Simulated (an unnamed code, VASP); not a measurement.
## Al3GaN4 in VASP and in the unnamed code

Contents of INCAR:

```
  ALGO = Normal
  EDIFF = 1E-6
  ENCUT = 520
  GGA = PS
  ISIF = 2
  ISMEAR = 0
  LASPH = True
  LCHARG = False
  LREAL = False
  LWAVE = False
  NBANDS = 31
  NELM = 80
  PREC = Accurate
  SIGMA = 0.05
```

The input KPOINTS:

```
k-points
0
Gamma
  6 6 6
```

File POSCAR:

```
Al3GaN4
1.0
    4.4014385300      0.0000000000      0.0000000000
    0.0000000000      4.4014385300      0.0000000000
    0.0000000000      0.0000000000      4.4014385300
Al Ga N
3 1 4
Direct
    0.4974183258      0.4974183258     -0.0027051008
    0.5000000000      0.0000000000      0.5000000000
    0.0000000000      0.5000000000      0.5000000000
    0.0000000000      0.0000000000      0.0000000000
    0.7441634300      0.7441634300      0.2558365700
    0.7441634300      0.2558365700      0.7441634300
    0.2558365700      0.7441634300      0.7441634300
    0.2558365700      0.2558365700      0.2558365700
```

Input for the unnamed code:

```yaml
crystal:
  lattice:
    - [4.40143853, 0.0, 0.0]
    - [0.0, 4.40143853, 0.0]
    - [0.0, 0.0, 4.40143853]
  atoms:
    - { symbol: Al, position: [0.4974183258, 0.4974183258, -0.0027051008] }
    - { symbol: Al, position: [0.5, 0.0, 0.5] }
    - { symbol: Al, position: [0.0, 0.5, 0.5] }
    - { symbol: Ga, position: [0.0, 0.0, 0.0] }
    - { symbol: "N", position: [0.74416343, 0.74416343, 0.25583657] }
    - { symbol: "N", position: [0.74416343, 0.25583657, 0.74416343] }
    - { symbol: "N", position: [0.25583657, 0.74416343, 0.74416343] }
    - { symbol: "N", position: [0.25583657, 0.25583657, 0.25583657] }
basis:
  ecutwfc: 420
kpoints:
  mp_grid: { grid: [6, 6, 6] }
hamiltonian:
  xc: pbesol
scf:
  occupations: { method: gaussian, width: 0.05 }
output:
  forces: true
  stress: true
  eigenvalues: true
```

Alike in both runs: task single point; functional PBEsol; k mesh 6 × 6 × 6; occupations gaussian, width 0.05 eV; no spin polarisation.

|  | VASP | unnamed code |
| --- | --- | --- |
| version | VASP 6.6.1 | unnamed code |
| potentials or method | VASP PAW PBE potentials, release 64 (Al, Ga_d, N) | scalar-relativistic, plane waves, PAW |
| plane-wave cutoff (eV) | 520 | 420 |
| valence electrons in the cell | 42 | 42 |

|  | VASP | unnamed code | unnamed code less VASP |
| --- | --- | --- | --- |
| gap on the k mesh at the Fermi level (eV) | 3.25 | 3.26 | +0.004 |
| least direct gap on the mesh (eV) | 3.25 | 3.26 | +0.004 |
| pressure (GPa) | 0.7 | 0.8 | +0.07 |
| traceless stress, the component that is largest in VASP (GPa) | -0.21 | -0.21 | +0.004 |
| rms of the force components (eV/Å) | 0.106 | 0.104 | -0.0021 |

VASP's potentials were made for PBE, not for PBEsol. Atom by atom the forces differ by 0.003 eV/Å (rms over components). The functional is the same, so the differences come from potentials, cutoffs and numerics.

Cost of the runs:

- unnamed code: 6.3 s of wall time on 2 threads of an Intel Xeon Platinum 8375C (Ice Lake), started by `dft run input.yaml --threads 2 --pin off --max-ram 5120MiB --backend cpu --events-out ev --progress --plain --runs-dir out`.

Each run was timed once on a shared host, so it is rough. A run may also have computed things that aren't shown. The unnamed code was a development build.
